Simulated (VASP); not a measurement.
# Be4ZnTe (Cm) in VASP: notebook, part 2 of 2

VASP 6.6.1.

**3. Relaxation of cell and atoms, PBE**

This run uses another cell than the first one, of 14.59 Å³/atom.

INCAR reads:

```
PREC     = Accurate       # precision mode
ENCUT    = 600            # plane-wave cutoff, eV
EDIFF    = 1E-7           # SCF threshold, eV
ISMEAR   = 0              # smearing method
SIGMA    = 0.1            # smearing width, eV
LREAL    = F              # projectors in reciprocal space
LASPH    = T              # aspherical terms in the spheres
NELM     = 120            # most SCF steps
ALGO     = Normal         # electronic algorithm
ISIF     = 3              # what is computed and relaxed
LWAVE    = F              # write WAVECAR
LCHARG   = F              # write CHGCAR
GGA      = PE             # functional
IBRION   = 2              # ionic algorithm
NSW      = 80             # ionic steps
EDIFFG   = -0.001         # ionic threshold
GGA_COMPAT= F            
NELMIN   = 4
```

KPOINTS reads:

```
regular mesh
0
Gamma
  10 10 4
```

POSCAR reads:

```
Be4ZnTe
1.0
    3.2503848577     -1.8546605024     -0.0167533539
    3.2503848577      1.8546605024     -0.0167533539
   -0.4415056536      0.0000000000      7.2646531255
Be Zn Te
4 1 1
Direct
    0.4035313235      0.4035313235      0.4531558362
    0.1870340015      0.1870340015      0.1660154131
    0.0792265102      0.0792265102      0.4551748328
    0.7315013522      0.7315013522      0.3533171670
    0.7572604207      0.7572604207      0.6510056922
    0.8442074092      0.8442074092      0.0113310585
```

Potentials or basis: VASP PAW PBE potentials, release 64 (Be, Zn, Te).

Started as:

```bash
$ cat potpaw_PBE.64/Be/POTCAR potpaw_PBE.64/Zn/POTCAR potpaw_PBE.64/Te/POTCAR > POTCAR
$ mpirun -np 1 vasp_std > vasp.out
```

OUTCAR:

```text
PREC = Accurate
   ENCUT = 600
   EDIFF = 1E-7
   ISMEAR = 0
   LREAL = F
   LASPH = T
   NELM = 120
   ISIF = 3
   GGA = PE
   IBRION = 2
   NSW = 80
   EDIFFG = -0.001
   NELMIN = 4

 ion  position               nearest neighbor table
   1  0.404  0.404  0.453-   3 2.11   3 2.18   3 2.18   4 2.26   4 2.26   4 2.30   5 2.57   5 2.57
                             5 2.63
   2  0.187  0.187  0.166-   3 2.26   4 2.31   4 2.31   6 2.43   6 2.43   6 2.43
   3  0.079  0.079  0.455-   1 2.11   1 2.18   1 2.18   4 2.25   4 2.25   2 2.26   4 2.33   5 2.57
                             5 2.57   5 2.61
   4  0.732  0.732  0.353-   5 2.16   3 2.25   3 2.25   1 2.26   1 2.26   1 2.30   2 2.31   2 2.31
                             3 2.33   6 2.64
   5  0.757  0.757  0.651-   4 2.16   3 2.57   3 2.57   1 2.57   1 2.57   3 2.61   1 2.63   6 2.65

   6  0.844  0.844  0.011-   2 2.43   2 2.43   2 2.43   4 2.64   5 2.65

  LATTYP: Found a base centered monoclinic cell.
[... 408 lines left out ...]

 val. band max:        5.1363888362   @ k =   0.1000   0.1000   0.5000
 cond. band min:       5.1393284969   @ k =   0.1000  -0.0000   0.2500
 fundamental gap:      0.0029396607
 Fermi energy:         5.1368174170

 k-point     1 :       0.0000    0.0000    0.0000
  band No.  band energies     occupation
      1      -8.0275      2.00000
      2      -3.5812      2.00000
      3      -2.5702      2.00000
      4      -2.3395      2.00000
      5      -2.3136      2.00000
      6      -2.2782      2.00000
[... 457 lines left out ...]
      4      -2.3956      2.00000
      5      -2.3261      2.00000
      6      -2.1890      2.00000
[... 9 lines left out ...]
     16       7.9223      0.00000
     17       8.5479      0.00000

 [... further k-points ...]

------------------------ aborting loop because EDIFF is reached ----------------------------------------

  FORCE on cell =-STRESS in cart. coord.  units (eV):
  Direction    XX          YY          ZZ          XY          YZ          ZX
  --------------------------------------------------------------------------------------
  -------------------------------------------------------------------------------------
  Total        0.0037388      0.0049999      0.0033697      0.0000000      0.0000000     -0.0000159
  in kB        0.0682783      0.0913085      0.0615381      0.0000000      0.0000000     -0.0002905
  external PRESSURE =       0.0737083 kB  Pullay stress =       0.0000000 kB
[... 21 lines left out ...]
  FREE ENERGIE OF THE ION-ELECTRON SYSTEM (eV)
  ---------------------------------------------------
  free  energy   TOTEN  =       -18.5324060295 eV

  energy  without entropy=      -18.5282742577  energy(sigma->0) =      -18.53034014

 reached required accuracy - stopping structural energy minimisation
```

Wall time 25 min (1 thread of Oxide Virtual Turin-like, shared host); peak memory 0.38 GiB.

Results:

```
Free energy                           : -18.5324 eV
Relaxed volume                        : 14.62 Å³/atom
Relaxed cell                          : a = 3.744 Å, b = 3.744 Å, c = 7.285 Å, α = 93.28°, β = 93.28°, γ = 59.41°
Space group after relaxing (to 0.1 Å) : Cm (No. 8)
Energy gained by relaxing             : 0.0 meV/atom
Ionic steps                           : 14
Pressure after relaxing               : 0.0 GPa
Band gap on the k mesh                : zero (bands 13 and 14 overlap by 2.04 eV)
```

Step by step:
```
step  energy change (eV)  largest force (eV/Å)  pressure (GPa)  volume (Å³)
   1              0.0000                0.0170            0.15        87.56
   2             -0.0001                0.0064           -0.01        87.74
   3             -0.0001                0.0062            0.00        87.73
   4             -0.0001                0.0044            0.00        87.73
   5             -0.0001                0.0055            0.00        87.73
   6             -0.0001                0.0035           -0.01        87.74
   7             -0.0001                0.0020           -0.01        87.74
   8             -0.0001                0.0016            0.01        87.72
   9             -0.0001                0.0016            0.01        87.72
  10             -0.0001                0.0016            0.00        87.73
  11             -0.0001                0.0016            0.00        87.73
  12             -0.0001                0.0010            0.00        87.74
  13             -0.0001                0.0010            0.00        87.74
  14             -0.0001                0.0008            0.01        87.73
```

Final structure:
```yaml
crystal:
  lattice:
    - [3.25205, -1.85551, -0.01706]
    - [3.25205, 1.85551, -0.01706]
    - [-0.44238, 0.00000, 7.27198]
  atoms:
    - { symbol: Be, position: [0.40345, 0.40345, 0.45294] }
    - { symbol: Be, position: [0.18713, 0.18713, 0.16626] }
    - { symbol: Be, position: [0.07901, 0.07901, 0.45505] }
    - { symbol: Be, position: [0.73122, 0.73122, 0.35337] }
    - { symbol: Zn, position: [0.75755, 0.75755, 0.65102] }
    - { symbol: Te, position: [0.84441, 0.84441, 0.01136] }
```

Levels at points of the mesh, in eV from the Fermi level:
```
           k point  band 11  band 12  band 13  band 14  band 15  band 16
(0.00, 0.00, 0.00)    -0.83     0.91     1.27     1.30     1.44     2.02
(0.50, 0.00, 0.00)    -2.69    -2.39    -1.66     1.59     2.42     2.91
(0.50, 0.50, 0.00)    -2.97    -2.24    -0.97     0.50     2.12     2.89
(0.00, 0.00, 0.50)    -0.77     0.99     1.20     1.53     1.94     3.50
(0.50, 0.00, 0.50)    -2.57    -2.12    -1.23    -0.75     2.07     2.70
(0.50, 0.50, 0.50)    -2.78    -1.88    -1.39    -0.77     1.82     2.20
```

Caveat: spin-orbit coupling is left out, which moves the levels of the heavy elements.
